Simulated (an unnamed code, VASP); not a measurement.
**One calculation of HfN, two programs**

The input POSCAR:

```
HfN
1.0
    0.0000000000      2.2560000000      2.2560000000
    2.2560000000      0.0000000000      2.2560000000
    2.2560000000      2.2560000000      0.0000000000
Hf N
1 1
Direct
    0.0000000000      0.0000000000      0.0000000000
    0.5000000000      0.5000000000      0.5000000000
```

File INCAR.step1:

```
PREC     = Accurate       # precision mode
ENCUT    = 600            # plane-wave cutoff, eV
ISMEAR   = -1             # smearing method
SIGMA    = 0.08           # smearing width, eV
LREAL    = F              # projectors in reciprocal space
LASPH    = T              # aspherical terms in the spheres
NELM     = 80             # most SCF steps
GGA      = PE             # functional
ALGO     = Normal         # electronic algorithm
EDIFF    = 1E-4           # SCF threshold, eV
LWAVE    = T              # write WAVECAR
LCHARG   = F              # write CHGCAR
```

INCAR.step2

```
PREC     = Accurate       # precision mode
ENCUT    = 600            # plane-wave cutoff, eV
EDIFF    = 1E-6           # SCF threshold, eV
ISMEAR   = -1             # smearing method
SIGMA    = 0.08           # smearing width, eV
LREAL    = F              # projectors in reciprocal space
LASPH    = T              # aspherical terms in the spheres
NELM     = 80             # most SCF steps
ALGO     = Normal         # electronic algorithm
ISIF     = 3              # what is computed and relaxed
LWAVE    = F              # write WAVECAR
LCHARG   = F              # write CHGCAR
METAGGA  = R2SCAN         # meta-GGA
LMIXTAU  = T            
IBRION   = 2              # ionic algorithm
NSW      = 100            # ionic steps
EDIFFG   = -0.002         # ionic threshold
ISTART   = 1
```

File KPOINTS:

```
regular mesh
0
Gamma
  18 18 18
```

Input for the unnamed code:

```yaml
crystal:
  lattice:
    - [0.0, 2.256, 2.256]
    - [2.256, 0.0, 2.256]
    - [2.256, 2.256, 0.0]
  atoms:
    - { symbol: Hf, position: [0.0, 0.0, 0.0] }
    - { symbol: "N", position: [0.5, 0.5, 0.5] }
kpoints:
  mp_grid: { grid: [18, 18, 18] }
scf:
  occupations: { method: fermi_dirac, width: 0.08 }
  initial_density: { chi_scale: 0.3 }
hamiltonian:
  xc: r2scan
  pseudopotentials: { kind: paw }
relax:
  f_tol: 0.002
  max_steps: 80
  cell: {}
output:
  forces: true
  stress: true
basis:
  ecutrho_ratio: 9
```

Alike in both runs: task relaxation of cell and atoms; functional r2SCAN; k mesh 18 × 18 × 18; occupations fermi-dirac, width 0.08 eV; no spin polarisation.

|  | VASP | unnamed code |
| --- | --- | --- |
| version | VASP 6.6.1 | unnamed code |
| potentials or method | VASP PAW PBE potentials, release 64 (Hf_pv, N) | PAW with the unnamed code's default frozen-core files, scalar-relativistic |
| plane-wave cutoff (eV) | 600 | 500 |
| valence electrons in the cell | 15 | 31 |

VASP gave:

```
relaxed volume (Å³/atom)                                                      : 11.48
relaxed length of the cell vector where the two differ most in proportion (Å) : 3.190
```

Question: Which values does the unnamed code return?

Answer: Relaxed volume (Å³/atom): 11.59; relaxed length of the cell vector where the two differ most in proportion (Å): 3.200.

VASP's potentials were made for PBE, not for r2SCAN. VASP's potentials hold 15 valence electrons a cell and the unnamed code's 31, so a difference there can come from the potentials and not from the codes.

Spin-orbit coupling is off throughout.

Time and hardware:

- unnamed code: 37 s of wall time on 1 thread of an Arm Neoverse V2, started by `dft run input.yaml --threads 1 --pin off --max-ram 2560MiB --backend cpu --events-out ev --progress --plain --runs-dir out`.

Each run was timed once on a host shared with other jobs, which can slow it. The unnamed code's time covers its whole relaxation, of 4 steps. The unnamed code was a development build.
